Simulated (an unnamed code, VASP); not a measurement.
Two plane-wave programs on NbAl2B3

```
Al Nb B
1.0
     4.78120    0.00000    0.00000
    -2.39060    4.14064    0.00000
     0.00000    0.00000    4.41846
Al Nb B
2 1 3
Direct
  0.33333 0.66667 0.50000
  0.66667 0.33333 0.50000
  0.00000 0.00000 0.50000
  0.33333 0.66667 0.00000
  0.66667 0.33333 0.00000
  0.00000 0.00000 0.00000
```

Alike in both runs: functional PBE; k mesh 12 × 12 × 8; occupations gaussian, width 0.1 eV; no spin polarisation.

The unnamed code relaxed the structure, and its values are those at the end. VASP's run is a single point on that final structure, the one shown.

|  | VASP | unnamed code |
| --- | --- | --- |
| version | VASP 6.6.1 | unnamed code |
| potentials or method | VASP PAW PBE potentials, release 64 (Al, Nb_sv, B) | scalar-relativistic, plane waves, PAW |
| plane-wave cutoff (eV) | 520 | 420 |
| valence electrons in the cell | 28 | 28 |

VASP gave:

```
gap on the k mesh at the Fermi level (eV) : none
pressure (GPa)                            : -0.1
```

Problem. What did the unnamed code give for the same quantities?

Solution. gap on the k mesh at the Fermi level (eV): none; pressure (GPa): 0.0.

A gap of «none» marks a metal or a gap that the smearing closes.

Time and hardware:

|  | unnamed code | VASP |
| --- | --- | --- |
| wall time | 24 s | not given |
| run on | 1 thread | 1 core |
| processor | Intel Xeon 6975P-C (Granite Rapids) | Intel Xeon 8259CL |
| launch command | `dft run input.yaml --threads 1 --pin off --max-ram 2560MiB --backend cpu --events-out ev --progress --plain --runs-dir out` | `mpirun -np 1 vasp_std > vasp.out` |

Each run was timed once on a shared host, so it is rough. The unnamed code's time covers its whole relaxation, of 5 steps. The unnamed code was a development build.
